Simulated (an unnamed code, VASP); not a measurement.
# One calculation of EuMoN2, two programs

```
Eu Mo N
1.0
     3.33992    0.00000    0.00000
    -1.66996    2.89245    0.00000
     0.00000    0.00000    8.11802
Eu Mo N
1 1 2
Direct
  0.00000 0.00000 0.50000
  0.00000 0.00000 0.00000
  0.00000 0.00000 0.22762
  0.00000 0.00000 0.77238
```

Alike in both runs: functional PBE; k mesh 6 × 6 × 4; occupations gaussian, width 0.1 eV; collinear spin.

The unnamed code relaxed the structure, and its values are those at the end. VASP's run is a single point on that final structure, the one shown.

|  | VASP | unnamed code |
| --- | --- | --- |
| version | VASP 6.6.1 | unnamed code |
| potentials or method | VASP PAW PBE potentials, release 64 (Eu, Mo_sv, N) | scalar-relativistic, plane waves, PAW |
| plane-wave cutoff (eV) | 520 | 420 |
| valence electrons in the cell | 41 | 41 |

The unnamed code gave:

```
gap on the k mesh at the Fermi level (eV)                     : none
pressure (GPa)                                                : 0.0
rms of the force components (eV/Å)                            : 0.005
net moment per atom (μB)                                      : 1.54
size of the moment on the site where the two differ most (μB) : 6.28
```

Q: Estimate VASP's values.

A: gap on the k mesh at the Fermi level (eV): none; pressure (GPa): 0.1; rms of the force components (eV/Å): 0.008; net moment per atom (μB): 1.54; size of the moment on the site where the two differ most (μB): 6.59.

Site moments also hang on the region over which each program counts them. A gap of «none» marks a metal or a gap that the smearing closes.

The k mesh is coarse, so the values compare programs but aren't converged. Spin-orbit coupling is off throughout.

Time and hardware:

- unnamed code: 94 s of wall time on 1 thread of an Intel Xeon Platinum 8175M (Skylake/Cascade Lake), started by `dft run input.yaml --threads 1 --pin off --max-ram 2560MiB --backend cpu --events-out ev --progress --plain --runs-dir out`.

Each time is that of a single run on a host shared with other jobs, which can slow it. The unnamed code's time covers its whole relaxation, of 11 steps. The unnamed code was a development build.
